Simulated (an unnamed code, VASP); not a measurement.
## One calculation of C, two programs

```
C
1.0
     5.84317    0.00000    0.00000
    -2.92159    5.06034    0.00000
     0.00000    0.00000    1.30986
C
3
Direct
  0.00000 0.00000 0.00000
  0.33333 0.66667 0.50000
  0.66667 0.33333 0.50000
```

Alike in both runs: task single point; functional LDA; k mesh 7 × 7 × 27; occupations fermi-dirac, width 0.1 eV; no spin polarisation.

```csv
,VASP,unnamed code
version,VASP 6.6.1,unnamed code
potentials or method,"VASP PAW LDA potentials, release 64 (C), cutoff 520 eV","plane waves (420 eV) with PAW, scalar-relativistic"
valence electrons in the cell,12,12
```

|  | VASP | unnamed code | unnamed code less VASP |
| --- | --- | --- | --- |
| pressure (GPa) | -13.1 | -13.1 | 0.00 |
| traceless stress, the component that is largest in VASP (GPa) | -25.63 | -25.78 | -0.147 |

LDA's correlation is that of Perdew and Zunger in VASP and of Perdew and Wang (1992) in the unnamed code.

Run times:

- unnamed code: 2 s of wall time on 2 threads of an Arm Neoverse V1.

Each time is that of a single run on a shared host, so it is rough. A time includes anything else that the run computed. The unnamed code was a development build. These times show the scale of the cost.
